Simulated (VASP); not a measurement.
# Al2H (P6_422) in VASP: a series of runs

The runs below take Al2H through single point, with PBE.

Program: VASP 6.6.1. These are calculated values, not measurements. Logs are shortened: lines on timing, memory, paths and dates and some standing lists are left out, and cuts for length are marked.

### 1 The cell of the first run

It takes space group P6_422 (No. 181, hexagonal). Conventional cell: a = 4.331 Å, b = 4.331 Å, c = 6.033 Å, α = 90.00°, β = 90.00°, γ = 120.00°. Within 3.1 Å of H (site symmetry 222) lie 10 Al at 2.38 to 2.54 Å and 4 H at 2.96 Å. Within 3.1 Å of Al (site symmetry 2) lie 9 Al at 2.35 to 3.00 Å and 5 H at 2.38 to 2.54 Å.

### 2 Single point, PBE

File INCAR:

```
PREC = Accurate
ENCUT = 520
EDIFF = 1E-6
ISMEAR = 0
SIGMA = 0.0679
LREAL = False
LASPH = True
NELM = 80
ALGO = Normal
ISIF = 2
LWAVE = False
LCHARG = False
GGA = PE
NBANDS = 20
```

File KPOINTS:

```
regular mesh
0
Gamma
  5 5 3
```

File POSCAR:

```
Al2H
1.0
    4.3314040000      0.0000000000      0.0000000000
   -2.1657020000      3.7511100000      0.0000000000
    0.0000000000      0.0000000000      6.0334770000
H Al
3 6
Direct
    0.5000000000      0.5000000000      0.1667000000
    0.0000000000      0.5000000000      0.8333700000
    0.5000000000      0.0000000000      0.5000300000
    0.8382000000      0.1618000000      0.1667000000
    0.6764000000      0.8382000000      0.8333700000
    0.8382000000      0.6764000000      0.5000300000
    0.1618000000      0.8382000000      0.1667000000
    0.3236000000      0.1618000000      0.8333700000
    0.1618000000      0.3236000000      0.5000300000
```

Potentials or basis: VASP PAW PBE potentials, release 64 (H, Al).

On the command line:

```
$ cat potpaw_PBE.64/H/POTCAR potpaw_PBE.64/Al/POTCAR > POTCAR
$ mpirun -np 1 vasp_std > vasp.out
```

OUTCAR:

```text
PREC = Accurate
   ENCUT = 520
   EDIFF = 1E-6
   ISMEAR = 0
   LREAL = False
   LASPH = True
   NELM = 80
   ISIF = 2
   GGA = PE

 ion  position               nearest neighbor table
   1  0.500  0.500  0.167-
   2  0.000  0.500  0.833-
   3  0.500  0.000  0.500-
   4  0.838  0.162  0.167-   9 2.35   5 2.35   7 2.43   7 2.54   7 2.54   8 2.91   6 2.91   8 3.00
                             6 3.00
   5  0.676  0.838  0.833-   4 2.35   6 2.35   8 2.43   8 2.54   8 2.54   7 2.91   9 2.91   7 3.00
                             9 3.00
   6  0.838  0.676  0.500-   7 2.35   5 2.35   9 2.43   9 2.54   9 2.54   4 2.91   8 2.91   4 3.00
                             8 3.00
   7  0.162  0.838  0.167-   6 2.35   8 2.35   4 2.43   4 2.54   4 2.54   5 2.91   9 2.91   5 3.00
                             9 3.00
   8  0.324  0.162  0.833-   7 2.35   9 2.35   5 2.43   5 2.54   5 2.54   4 2.91   6 2.91   4 3.00
                             6 3.00
   9  0.162  0.324  0.500-   4 2.35   8 2.35   6 2.43   6 2.54   6 2.54   7 2.91   5 2.91   7 3.00
                             5 3.00

  LATTYP: Found a hexagonal cell.
 ALAT       =     4.3314040000
 C/A-ratio  =     1.3929610353

  Lattice vectors:

 A1 = (   4.3314040000,   0.0000000000,   0.0000000000)
 A2 = (  -2.1657020000,   3.7511100000,   0.0000000000)
 A3 = (   0.0000000000,   0.0000000000,   6.0334770000)

Analysis of symmetry for initial positions (statically):
=====================================================================
 Subroutine PRICEL returns:
 Original cell was already a primitive cell.

 Routine SETGRP: Setting up the symmetry group for a
 hexagonal supercell.

 Subroutine GETGRP returns: Found  4 space group operations
 (whereof  2 operations were pure point group operations)
 out of a pool of 24 trial point group operations.

The static configuration has the point symmetry C_2 .
 The point group associated with its full space group is D_2 .

Analysis of symmetry for dynamics (positions and initial velocities):
=====================================================================
 Subroutine PRICEL returns:
 Original cell was already a primitive cell.

 Routine SETGRP: Setting up the symmetry group for a
 hexagonal supercell.

 Subroutine GETGRP returns: Found  4 space group operations
 (whereof  2 operations were pure point group operations)
 out of a pool of 24 trial point group operations.

The dynamic configuration has the point symmetry C_2 .
 The point group associated with its full space group is D_2 .

 Subroutine INISYM returns: Found  4 space group operations
 (whereof  2 operations are pure point group operations),
 and found     1 'primitive' translations

----------------------------------------------------------------------------------------

                                     Primitive cell

  volume of cell :      98.0294

  direct lattice vectors                    reciprocal lattice vectors
     4.331404000  0.000000000  0.000000000     0.230872022  0.133293878  0.000000000
    -2.165702000  3.751110000  0.000000000     0.000000000  0.266587757  0.000000000
     0.000000000  0.000000000  6.033477000     0.000000000  0.000000000  0.165741910

  length of vectors
     4.331404000  4.331407552  6.033477000     0.266587975  0.266587757  0.165741910

  position of ions in fractional coordinates (direct lattice)
     0.500000000  0.500000000  0.166700000
     0.000000000  0.500000000  0.833370000
     0.500000000  0.000000000  0.500030000
     0.838200000  0.161800000  0.166700000
     0.676400000  0.838200000  0.833370000
     0.838200000  0.676400000  0.500030000
     0.161800000  0.838200000  0.166700000
     0.323600000  0.161800000  0.833370000
     0.161800000  0.323600000  0.500030000

  ion indices of the primitive-cell ions
   primitive index   ion index
                 1           1
                 2           2
                 3           3
                 4           4
                 5           5
                 6           6
                 7           7
                 8           8
                 9           9

----------------------------------------------------------------------------------------

 KPOINTS: regular mesh

Automatic generation of k-mesh.
 Grid dimensions read from file:
 generate k-points for:    5    5    3

 Generating k-lattice:

  Cartesian coordinates                     Fractional coordinates (reciprocal lattice)
     0.046174404  0.026658776  0.000000000     0.200000000  0.000000000  0.000000000
     0.000000000  0.053317551  0.000000000     0.000000000  0.200000000  0.000000000
     0.000000000  0.000000000  0.055247303     0.000000000  0.000000000  0.333333333

  Length of vectors
     0.053317595  0.053317551  0.055247303

  Shift w.r.t. Gamma in fractional coordinates (k-lattice)
     0.000000000  0.000000000  0.000000000

 Subroutine IBZKPT returns following result:
 ===========================================

 Found     18 irreducible k-points:

 Following reciprocal coordinates:
            Coordinates               Weight
  0.000000  0.000000  0.000000      1.000000
  0.200000 -0.000000  0.000000      4.000000
 -0.200000  0.200000  0.000000      2.000000
  0.400000 -0.000000  0.000000      4.000000
 -0.400000  0.400000  0.000000      2.000000
  0.200000  0.200000  0.000000      2.000000
[... 10 lines left out ...]
  0.400000  0.200000  0.333333      8.000000
  0.400000  0.400000  0.333333      4.000000
   k-points           NKPTS =     18   k-points in BZ     NKDIM =     18   number of bands    NBANDS=     20
   number of dos      NEDOS =    301   number of ions     NIONS =      9
   total plane-waves  NPLWV =  49152
   dimension x,y,z NGX =    32 NGY =   32 NGZ =   48
   dimension x,y,z NGXF=    64 NGYF=   64 NGZF=   96
   ions per type =               3   6
   NGX,Y,Z   is equivalent  to a cutoff of  12.28, 12.28, 13.23 a.u.
   NGXF,Y,Z  is equivalent  to a cutoff of  24.56, 24.56, 26.45 a.u.
 SYSTEM =  unknown system
   PREC   = accura    normal or accurate (medium, high low for compatibility)
   ISTART =      0    job   : 0-new  1-cont  2-samecut
   ICHARG =      2    charge: 1-file 2-atom 10-const
   ISPIN  =      1    spin polarized calculation?
   LNONCOLLINEAR =      F non collinear calculations
   LSORBIT =      F    spin-orbit coupling
   LASPH  =      T    aspherical Exc in radial PAW
   ENCUT  =  520.0 eV  38.22 Ry    6.18 a.u.   8.05  8.05 11.22*2*pi/ulx,y,z
   NELM   =     80;   NELMIN=  2; NELMDL= -5     # of ELM steps
   EDIFF  = 0.1E-05   stopping-criterion for ELM
   LREAL  =      F    real-space projection
   EDIFFG = 0.1E-04   stopping-criterion for IOM
   NSW    =      0    number of steps for IOM
   IBRION =     -1    ionic relax: 0-MD 1-quasi-New 2-CG
   NFREE  =      0    steps in history (QN), initial steepest desc. (CG)
   ISIF   =      2    stress and relaxation
   ISYM   =      2    0-nonsym 1-usesym 2-fastsym
   POTIM  = 0.5000    time-step for ionic-motion
   TEBEG  =    0.0;   TEEND  =   0.0 temperature during run
   PSTRESS=    0.0 pullay stress
   NELECT =      21.0000    total number of electrons
   NUPDOWN=      -1.0000    fix difference up-down
   EMIN   =  10.00;   EMAX   =-10.00  energy-range for DOS
   EFERMI =   0.00;   METHOD = LEGACY
   ISMEAR =     0;   SIGMA  =   0.07  broadening in eV -4-tet -1-fermi 0-gaus
   EFERMI_NEDOS =   21; number of points for ismear=-14 and -15
   IALGO  =     38    algorithm
   IMIX   =      4    mixing-type and parameters
     AMIX     =   0.40;   BMIX     =  1.00
     AMIX_MAG =   1.60;   BMIX_MAG =  1.00
  volume/ion in A,a.u.               =      10.89        73.50
  Fermi-wavevector in a.u.,A,eV,Ry     =   0.979556  1.851092 13.055194  0.959530
  Thomas-Fermi vector in A             =   2.110418
   LORBIT       =      0    0 simple, 1 ext, 2 COOP (PROOUT), +10 PAW based schemes
   GGA     = PE    functional components
   LHFCALC =     F    Hartree Fock is set to
   AEXX    =    0.0000 exact exchange contribution
   IVDW    =     0    specifies the selected vdW correction
   LEPSILON=     F    determine dielectric tensor
   LRPA    =     F    only Hartree local field effects (RPA)
 non-spin polarized calculation
 Gauss-broadening in eV      SIGMA  =   0.07
  energy-cutoff  :      520.00
  volume of cell :       98.03
 maximum number of plane-waves:      2656
   NGX = 17   NGY = 17   NGZ = 23

 number of electron      21.0000000 magnetization

 Free energy of the ion-electron system (eV)
  ---------------------------------------------------
  ext. energy  EPLUGINS =         0.00000000
  ---------------------------------------------------
  free energy    TOTEN  =       -25.71841397 eV

  energy without entropy =      -25.70093301  energy(sigma->0) =      -25.70967349

 E-fermi :   8.5451     XC(G=0): -10.5578

 val. band max:        8.5415955934   @ k =   0.0000   0.0000   0.3333
 cond. band min:       8.5743221573   @ k =   0.4000   0.4000   0.3333
 fundamental gap:      0.0327265639
 Fermi energy:         8.5450657724

 k-point     1 :       0.0000    0.0000    0.0000
  band No.  band energies     occupation
      1      -3.8783      2.00000
      2       0.0456      2.00000
      3       0.0457      2.00000
      4       4.9955      2.00000
      5       5.2591      2.00000
      6       5.2591      2.00000
[... 12 lines left out ...]
     19      12.1276      0.00000
     20      12.1276      0.00000

 k-point     2 :       0.2000   -0.0000    0.0000
  band No.  band energies     occupation
      1      -3.4661      2.00000
      2       0.4280      2.00000
      3       0.4403      2.00000
      4       2.5474      2.00000
      5       4.3788      2.00000
      6       4.4509      2.00000
[... 12 lines left out ...]
     19      12.7467      0.00000
     20      12.7695      0.00000
[... 327 lines left out ...]
      3       0.4575      2.00000
      4       0.9234      2.00000
      5       1.4821      2.00000
      6       2.6653      2.00000
[... 12 lines left out ...]
     19      13.7952      0.00000
     20      15.3773      0.00000

 k-point    18 :       0.4000    0.4000    0.3333
  band No.  band energies     occupation
      1      -0.8269      2.00000
      2      -0.3323      2.00000
      3       0.4575      2.00000
      4       0.9233      2.00000
      5       1.4821      2.00000
      6       2.6653      2.00000
[... 12 lines left out ...]
     19      13.7952      0.00000
     20      15.3773      0.00000

------------------------ aborting loop because EDIFF is reached ----------------------------------------

  FORCE on cell =-STRESS in cart. coord.  units (eV):
  Direction    XX          YY          ZZ          XY          YZ          ZX
  --------------------------------------------------------------------------------------
  -------------------------------------------------------------------------------------
  Total       14.0679457     14.0683206     18.5953744      0.0002980      0.0000000      0.0000000
  in kB      229.9244260    229.9305534    303.9200511      0.0048711      0.0000000      0.0000000
  external PRESSURE =     254.5916768 kB  Pullay stress =       0.0000000 kB

 VOLUME and BASIS-vectors are now :
 -----------------------------------------------------------------------------
  energy-cutoff  :      520.00
  volume of cell :       98.03
      direct lattice vectors                 reciprocal lattice vectors
     4.331404000  0.000000000  0.000000000     0.230872022  0.133293878  0.000000000
    -2.165702000  3.751110000  0.000000000     0.000000000  0.266587757  0.000000000
     0.000000000  0.000000000  6.033477000     0.000000000  0.000000000  0.165741910

 POSITION                                       TOTAL-FORCE (eV/Angst)
 -----------------------------------------------------------------------------------
      1.08285      1.87556      1.00578        -0.000000     -0.000000     -0.000000
     -1.08285      1.87556      5.02812        -0.000000     -0.000000      0.000104
      2.16570      0.00000      3.01692        -0.000000     -0.000000     -0.000104
      3.28017      0.60693      1.00578        -1.518307      0.876596     -0.000000
      1.11447      3.14418      5.02812        -1.518056     -0.876728     -0.000429
      2.16570      2.53725      3.01692        -0.000240     -1.753040      0.000429
     -1.11447      3.14418      1.00578         1.518307     -0.876596     -0.000000
      1.05123      0.60693      5.02812         1.518056      0.876728     -0.000429
      0.00000      1.21386      3.01692         0.000240      1.753040      0.000429
 -----------------------------------------------------------------------------------
    total drift:                                0.000000     -0.000000      0.000000

  FREE ENERGIE OF THE ION-ELECTRON SYSTEM (eV)
  ---------------------------------------------------
  free  energy   TOTEN  =       -25.7184139726 eV

  energy  without entropy=      -25.7009330091  energy(sigma->0) =      -25.70967349
```

Wall time 33 s (1 thread of Intel Xeon 8481C, shared host); peak memory 0.21 GiB.

What came out:

- Free energy: -25.7184 eV
- Pressure: 25.5 GPa
- Largest force: 1.753 eV/Å
- Band gap on the k mesh: zero (an odd number of electrons rules out a gap without spin polarisation)

Forces on the atoms (eV/Å):
```
H    0.000  0.000  0.000
H    0.000  0.000  0.000
H    0.000  0.000  0.000
Al  -1.518  0.877  0.000
Al  -1.518 -0.877  0.000
Al   0.000 -1.753  0.000
Al   1.518 -0.877  0.000
Al   1.518  0.877  0.000
Al   0.000  1.753  0.000
```

Stress tensor (GPa, compression positive):
```
22.99  0.00  0.00
 0.00 22.99  0.00
 0.00  0.00 30.39
```

Caveat: the stress differs along the axes, from 23 to 30 GPa; forces of over 1 eV/Å act on the atoms, so gaps and moduli don't describe the material at rest.

### 3 Single point, PBE

File INCAR:

```
SYSTEM = Al2H
PREC = Accurate
ENCUT = 520
EDIFF = 1E-6
ISMEAR = 0
SIGMA = 0.0679
LREAL = .FALSE.
LASPH = .TRUE.
NELM = 100
ALGO = Normal
ISIF = 2
LWAVE = .FALSE.
LCHARG = .FALSE.
GGA = PE
NBANDS = 20
```

File KPOINTS:

```
regular mesh
0
G
  5 5 3
  0 0 0
```

POSCAR is that of step 2.

Potentials or basis: VASP PAW PBE potentials, release 64 (H, Al).

On the command line:

```
$ cat potpaw_PBE.64/H/POTCAR potpaw_PBE.64/Al/POTCAR > POTCAR
$ mpirun -np 1 vasp_std > vasp.out
```

Wall time 13 s (1 thread of Intel Xeon 8481C, shared host); peak memory 0.21 GiB.

The run converged. Its results:

```yaml
Free_energy: -25.7184 eV
Pressure: 25.5 GPa
Largest_force: 1.753 eV/Å
Band_gap_on_the_k_mesh: zero (an odd number of electrons rules out a gap without spin polarisation)
```

Forces in eV/Å, atoms in the order of the input:
```
H    0.000  0.000  0.000
H    0.000  0.000  0.000
H    0.000  0.000  0.000
Al  -1.518  0.877  0.000
Al  -1.518 -0.877  0.000
Al   0.000 -1.753  0.000
Al   1.518 -0.877  0.000
Al   1.518  0.877  0.000
Al   0.000  1.753  0.000
```

Stress tensor (GPa, compression positive):
```
22.99  0.00  0.00
 0.00 22.99  0.00
 0.00  0.00 30.39
```

Levels at points of the mesh, in eV from the Fermi level:
| k point | band 8 | band 9 | band 10 | band 11 | band 12 | band 13 |
| --- | --- | --- | --- | --- | --- | --- |
| (0.00, 0.00, 0.00) | -1.55 | -0.44 | -0.14 | -0.14 | -0.13 | 0.59 |

Caveat: the stress differs along the axes, from 23 to 30 GPa; forces of over 1 eV/Å act on the atoms, so gaps and moduli don't describe the material at rest.

### 4 Single point, PBE, collinear spin, zero start

File INCAR:

```
SYSTEM = Al2H
PREC = Accurate ; ENCUT = 520
EDIFF = 1E-6 ; ISMEAR = 0
SIGMA = 0.0679 ; LREAL = .FALSE.
LASPH = .TRUE. ; NELM = 150
ALGO = Normal ; ISIF = 2
LWAVE = .FALSE. ; LCHARG = .TRUE.
ISPIN = 2 ; MAGMOM = 0 0 0 0 0 0 0 0 0
LORBIT = 11 ; GGA = PE
LELF = .TRUE. ; LVHAR = .TRUE.
NBANDS = 24
```

File KPOINTS:

```
regular mesh
0
G
  6 6 4
  0 0 0
```

POSCAR is that of step 3.

On the command line:

```
$ cat potpaw_PBE.64/H/POTCAR potpaw_PBE.64/Al/POTCAR > POTCAR
$ mpirun -np 1 vasp_std > vasp.out
```

Run time: 2 min. Hardware: 1 thread of Intel Xeon (Emerald Rapids), shared host; peak memory 0.32 GiB.

It converged, with:

- Free energy: -25.9049 eV
- Pressure: 25.5 GPa
- Largest force: 1.722 eV/Å
- Net moment: 0.00 μB per cell
- Valence electrons inside the program's atomic spheres: H 0.45; Al 0.88

Forces in eV/Å, atoms in the order of the input:
```
H    0.000  0.000  0.000
H    0.000  0.000  0.000
H    0.000  0.000  0.000
Al  -1.492  0.861  0.000
Al  -1.491 -0.861  0.000
Al   0.000 -1.722  0.000
Al   1.492 -0.861  0.000
Al   1.491  0.861  0.000
Al   0.000  1.722  0.000
```

Stress tensor (GPa, compression positive):
```
23.91  0.00  0.00
 0.00 23.92  0.00
 0.00  0.00 28.69
```

Levels at points of the mesh, in eV from the Fermi level:
Spin up:
```
           k point  band 8  band 9  band 10  band 11  band 12  band 13
(0.00, 0.00, 0.00)   -1.53   -0.43    -0.12    -0.11    -0.11     0.62
(0.50, 0.00, 0.00)   -4.80   -1.10    -0.93    -0.85    -0.73     3.59
(0.50, 0.50, 0.00)   -4.80   -1.10    -0.92    -0.85    -0.73     3.59
(0.00, 0.00, 0.50)   -2.22   -1.45    -1.26    -0.75    -0.75    -0.56
(0.50, 0.00, 0.50)   -3.87   -1.84    -0.71    -0.70    -0.25     3.06
(0.50, 0.50, 0.50)   -3.87   -1.84    -0.71    -0.71    -0.25     3.06
```
Spin down:
| k point | band 8 | band 9 | band 10 | band 11 | band 12 | band 13 |
| --- | --- | --- | --- | --- | --- | --- |
| (0.00, 0.00, 0.00) | -1.53 | -0.43 | -0.12 | -0.11 | -0.11 | 0.62 |
| (0.50, 0.00, 0.00) | -4.80 | -1.10 | -0.93 | -0.85 | -0.73 | 3.59 |
| (0.50, 0.50, 0.00) | -4.80 | -1.10 | -0.92 | -0.85 | -0.73 | 3.59 |
| (0.00, 0.00, 0.50) | -2.22 | -1.45 | -1.26 | -0.75 | -0.75 | -0.56 |
| (0.50, 0.00, 0.50) | -3.87 | -1.84 | -0.71 | -0.70 | -0.25 | 3.06 |
| (0.50, 0.50, 0.50) | -3.87 | -1.84 | -0.71 | -0.71 | -0.25 | 3.06 |

Caveat: the cell stands under pressure; no moment was typed at the start, so none could form; forces of over 1 eV/Å act on the atoms, so gaps and moduli don't describe the material at rest.

The gap in the log of VASP goes by the Fermi energy; the results here count the filled bands.